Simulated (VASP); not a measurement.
Write the native input for VASP 6.6.1 that does the following.

```yaml
Task: electric field gradients
Functional: PBE
Potentials_or_basis: VASP PAW PBE potentials, release 64 (Cu)
Cutoff: 520 eV
k_mesh: 16 × 16 × 16
Occupations: fermi-dirac, width 0.08 eV
Spin: no spin polarisation
Dipole_correction: no
Further_INCAR_settings: ALGO = Normal; EDIFF = 1e-08; NBANDS = 12
```

The structure of Cu lies in POSCAR:

```
Cu
1.0
   -1.4426151253      1.4426151253      1.4426151253
    1.4426151253     -1.4426151253      1.4426151253
    1.4426151253      1.4426151253     -1.4426151253
Cu
1
Direct
    0.0000000000      0.0000000000      0.0000000000
```

One way to write it, as run:

INCAR

```
PREC = Accurate ; ENCUT = 520
EDIFF = 1E-8 ; ISMEAR = -1
SIGMA = 0.08 ; LREAL = False
LASPH = True ; NELM = 80
ALGO = Normal ; ISIF = 2
LWAVE = False ; LCHARG = False
GGA = PE ; LEFG = True
NBANDS = 12
```

KPOINTS

```
regular mesh
0
Gamma
  16 16 16
```

Potentials or basis: VASP PAW PBE potentials, release 64 (Cu).

Launch:

```bash
$ cat potpaw_PBE.64/Cu/POTCAR > POTCAR
$ mpirun -np 1 vasp_std > vasp.out
```

Results of the run:

```json
{
 "Pressure": "0.5 GPa"
}
```

Caveat: without QUAD_EFG the Cq values of the log hold for a quadrupole moment of 1 mb, not for the nuclei.

It took 30 s on 1 thread of Intel(R) Xeon(R) Platinum 8259CL CPU @ 2.50GHz (Skylake/Cascade Lake) (shared host), peak memory 0.14 GiB.
